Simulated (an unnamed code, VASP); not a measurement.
**SnTe3C: VASP beside the unnamed code**

```xyz
5
Lattice="4.7610 0.0000 0.0000 0.0000 4.7610 0.0000 0.0000 0.0000 4.7610" Properties=species:S:1:pos:R:3 pbc="T T T"
Sn    0.0000    0.0000    0.0000
C     2.3805    2.3805    2.3805
Te    2.3805    2.3805    0.0000
Te    2.3805    0.0000    2.3805
Te    0.0000    2.3805    2.3805
```

Alike in both runs: task single point; functional LDA; k mesh 8 × 8 × 8; occupations fermi-dirac, width 0.15 eV; no spin polarisation.

|  | VASP | unnamed code |
| --- | --- | --- |
| version | VASP 6.6.1 | unnamed code |
| potentials or method | VASP PAW LDA potentials, release 64 (Sn_d, C, Te) | scalar-relativistic, plane waves, PAW |
| plane-wave cutoff (eV) | 520 | 420 |
| valence electrons in the cell | 36 | 66 |

```tsv
	VASP	unnamed code	unnamed code less VASP
gap on the k mesh at the Fermi level (eV)	none	none	-
pressure (GPa)	2.2	2.2	-0.04
```

LDA's correlation is that of Perdew and Zunger in VASP and of Perdew and Wang (1992) in the unnamed code. A gap of «none» marks a metal or a gap that the smearing closes. VASP's potentials hold 36 valence electrons a cell and the unnamed code's 66, so a difference there can come from the potentials and not from the codes.

Neither program's run includes spin-orbit coupling.

Run times:

- unnamed code: 14 s of wall time on 1 thread of an Arm Neoverse V2, started by `dft run input.yaml --threads 1 --pin off --max-ram 2560MiB --backend cpu --events-out ev --progress --plain --runs-dir out`.

Each run was timed once on a shared host, so it is rough. A run may also have computed things that aren't shown. The unnamed code was a development build.
